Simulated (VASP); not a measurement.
Set up this calculation in VASP 6.6.1, as the native input.

```yaml
Task: single point
Functional: PBE
Potentials_or_basis: VASP PAW PBE potentials, release 64 (Nb_sv, Te, N)
Cutoff: 600 eV
k_mesh: 6 × 6 × 2
Occupations: fermi-dirac, width 0.1 eV
Spin: no spin polarisation
Dipole_correction: no
Further_INCAR_settings: ALGO = Normal; EDIFF = 1e-06; NBANDS = 33
```

The structure of NbTeN lies in POSCAR:

```
NbTeN
1.0
    3.5842730000      0.0000000000      0.0000000000
    0.0000000000      3.5842730000      0.0000000000
    0.0000000000      0.0000000000      9.5461040000
Nb Te N
2 2 2
Direct
    0.5000000000      0.0000000000      0.1143750000
    0.0000000000      0.5000000000      0.8856250000
    0.5000000000      0.0000000000      0.6986270000
    0.0000000000      0.5000000000      0.3013730000
    0.5000000000      0.5000000000      0.0000000000
    0.0000000000      0.0000000000      0.0000000000
```

One way to write it, as run:

INCAR

```
PREC = Accurate
ENCUT = 600
EDIFF = 1E-6
ISMEAR = -1
SIGMA = 0.1
LREAL = False
LASPH = True
NELM = 120
ALGO = Normal
ISIF = 2
LWAVE = False
LCHARG = False
GGA = PE
NBANDS = 33
GGA_COMPAT = False
```

KPOINTS

```
regular mesh
0
Gamma
  6 6 2
```

Potentials or basis: VASP PAW PBE potentials, release 64 (Nb_sv, Te, N).

The run is started by

```bash
$ cat potpaw_PBE.64/Nb_sv/POTCAR potpaw_PBE.64/Te/POTCAR potpaw_PBE.64/N/POTCAR > POTCAR
$ mpirun -np 1 vasp_std > vasp.out
```

Results of the run:

The pressure is -2.2 GPa and the largest force is 0.675 eV/Å. The band gap on the k mesh is zero (bands 24 and 25 overlap by 0.40 eV).

Caveat: spin-orbit coupling is left out, which moves the levels of the heavy elements; this functional lacks dispersion, which binds layers or chains, so the pressure and a relaxed spacing across them are unreliable.

It took 2.1 min on 1 thread of Intel Xeon 8481C, with other jobs on the host, peak memory 0.31 GiB.
